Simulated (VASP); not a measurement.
Write the native input for VASP 6.6.1 that does the following.

| Item | Value |
| --- | --- |
| Task | relaxation of shape and atoms at fixed volume |
| Functional | LDA |
| Potentials or basis | VASP PAW LDA potentials, release 64 (Sb) |
| Cutoff | 500 eV |
| k mesh | 14 × 10 × 10 |
| Occupations | gaussian, width 0.1 eV |
| Spin | no spin polarisation |
| Dipole correction | no |
| Further INCAR settings | ALGO = Normal; EDIFF = 1e-07; IBRION = 2; EDIFFG = -0.01; NSW = 50; ISIF = 4 |

The structure of Sb lies in POSCAR:

```
Sb
1.0
    2.9520552002      0.0000000000      0.0078385924
    0.0000000000      4.1631417048      0.0000000000
   -0.0257167052      0.0000000000      4.1631544974
Sb
2
Direct
    1.0000493343      0.7500000000      0.7499984083
   -0.0000493343      0.2500000000      0.2500015917
```

This isn't the form of Sb at room conditions, which is rhombohedral.

One way to write it, as run:

INCAR

```
SYSTEM = Sb
PREC = Accurate ; ENCUT = 500
EDIFF = 1E-7 ; ISMEAR = 0
SIGMA = 0.1 ; LREAL = .FALSE.
LASPH = .TRUE. ; NELM = 120
ALGO = Normal ; ISIF = 4
LWAVE = .FALSE. ; LCHARG = .FALSE.
IBRION = 2 ; NSW = 50
EDIFFG = -0.01 ; GGA_COMPAT = .FALSE.
NELMIN = 4
```

KPOINTS

```
regular mesh
0
G
  14 10 10
  0 0 0
```

Potentials or basis: VASP PAW LDA potentials, release 64 (Sb).

Command:

```console
$ cat potpaw_LDA.64/Sb/POTCAR > POTCAR
$ mpirun -np 1 vasp_std > vasp.out
```

Results of the run:

| Quantity | Value |
| --- | --- |
| Pressure after relaxing | 8.0 GPa |
| Band gap on the k mesh | zero (bands 5 and 6 overlap by 10.33 eV) |

Caveat: spin-orbit coupling is left out, which moves the levels of the heavy elements.

Wall time 61 s on 1 thread of Oxide Virtual Turin-like Processor, on a shared host, peak memory 0.25 GiB.
